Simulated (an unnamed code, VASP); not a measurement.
# One calculation of Ga5As3P2, two programs

The input INCAR:

```
SYSTEM = Ga5As3P2
PREC     = Accurate       ! precision mode
ENCUT    = 520            ! plane-wave cutoff, eV
EDIFF    = 1E-7           ! SCF threshold, eV
ISMEAR   = 0              ! smearing method
SIGMA    = 0.1            ! smearing width, eV
LREAL    = .FALSE.        ! projectors in reciprocal space
LASPH    = .TRUE.         ! aspherical terms in the spheres
NELM     = 100            ! most SCF steps
ALGO     = Normal         ! electronic algorithm
ISIF     = 2              ! what is computed and relaxed
LWAVE    = .FALSE.        ! write WAVECAR
LCHARG   = .FALSE.        ! write CHGCAR
GGA      = PE             ! functional
NBANDS   = 56             ! bands
```

Contents of KPOINTS:

```
regular mesh
0
G
  4 4 4
  0 0 0
```

The input POSCAR:

```
Ga5As3P2
1.0
    0.0000000000     -3.9912611187      0.0000000000
    3.9912611187      0.0000000000      0.0000000000
   -1.9956305593      1.9956305593     14.1369802171
Ga P As
5 2 3
Direct
    0.6029580718      0.6029580718      0.2059161437
    0.0000000000      0.0000000000      0.0000000000
    0.3970419282      0.3970419282      0.7940838563
    0.8014107317      0.8014107317      0.6028214635
    0.1985892683      0.1985892683      0.3971785365
    0.3492304687      0.8492304687      0.6984609373
    0.1507695313      0.6507695313      0.3015390627
    0.9485456969      0.4485456969      0.8970913937
    0.7500000000      0.2500000000      0.5000000000
    0.5514543031      0.0514543031      0.1029086063
```

Input for the unnamed code:

```yaml
crystal:
  lattice:
    - [0.0, -3.9912611187, 0.0]
    - [3.9912611187, 0.0, 0.0]
    - [-1.9956305593, 1.9956305593, 14.1369802171]
  atoms:
    - { symbol: Ga, position: [0.6029580718, 0.6029580718, 0.2059161437] }
    - { symbol: Ga, position: [0.0, 0.0, 0.0] }
    - { symbol: Ga, position: [0.3970419282, 0.3970419282, 0.7940838563] }
    - { symbol: Ga, position: [0.8014107317, 0.8014107317, 0.6028214635] }
    - { symbol: Ga, position: [0.1985892683, 0.1985892683, 0.3971785365] }
    - { symbol: P, position: [0.3492304687, 0.8492304687, 0.6984609373] }
    - { symbol: P, position: [0.1507695313, 0.6507695313, 0.3015390627] }
    - { symbol: As, position: [0.9485456969, 0.4485456969, 0.8970913937] }
    - { symbol: As, position: [0.75, 0.25, 0.5] }
    - { symbol: As, position: [0.5514543031, 0.0514543031, 0.1029086063] }
basis:
  ecutwfc: 420
kpoints:
  mp_grid: { grid: [4, 4, 4] }
hamiltonian:
  xc: pbe
scf:
  occupations: { method: gaussian, width: 0.1 }
  lower_state_search: "off"
output:
  forces: true
  stress: true
  eigenvalues: true
```

Alike in both runs: task single point; functional PBE; k mesh 4 × 4 × 4; occupations gaussian, width 0.1 eV; no spin polarisation.

|  | VASP | unnamed code |
| --- | --- | --- |
| version | VASP 6.6.1 | unnamed code |
| potentials or method | VASP PAW PBE potentials, release 64 (Ga_d, P, As) | scalar-relativistic, plane waves, PAW |
| plane-wave cutoff (eV) | 520 | 420 |
| valence electrons in the cell | 90 | 120 |

The unnamed code gave:

| Item | Value |
| --- | --- |
| gap on the k mesh at the Fermi level (eV) | 0.66 |
| least direct gap on the mesh (eV) | 0.66 |
| pressure (GPa) | 0.1 |
| traceless stress, the component that is largest in VASP (GPa) | -0.76 |
| rms of the force components (eV/Å) | 0.002 |

Question: Estimate VASP's values.

Answer: gap on the k mesh at the Fermi level (eV): 0.66; least direct gap on the mesh (eV): 0.66; pressure (GPa): 0.2; traceless stress, the component that is largest in VASP (GPa): -0.76; rms of the force components (eV/Å): 0.004.

Atom by atom the forces differ by 0.005 eV/Å (rms over components). VASP's potentials hold 90 valence electrons a cell and the unnamed code's 120, so a difference there can come from the potentials and not from the codes.

How long it took:

- unnamed code: 7.5 s of wall time on 4 threads of an Intel Xeon at 2.5 GHz (Skylake/Cascade Lake), started by `dft run input.yaml --threads 4 --pin off --max-ram 8192MiB --backend cpu --events-out ev --progress --plain --runs-dir out`.

Each run was timed once on a host shared with other jobs, which can slow it. A time includes anything else that the run computed. The unnamed code was a development build. These times show the scale of the cost.
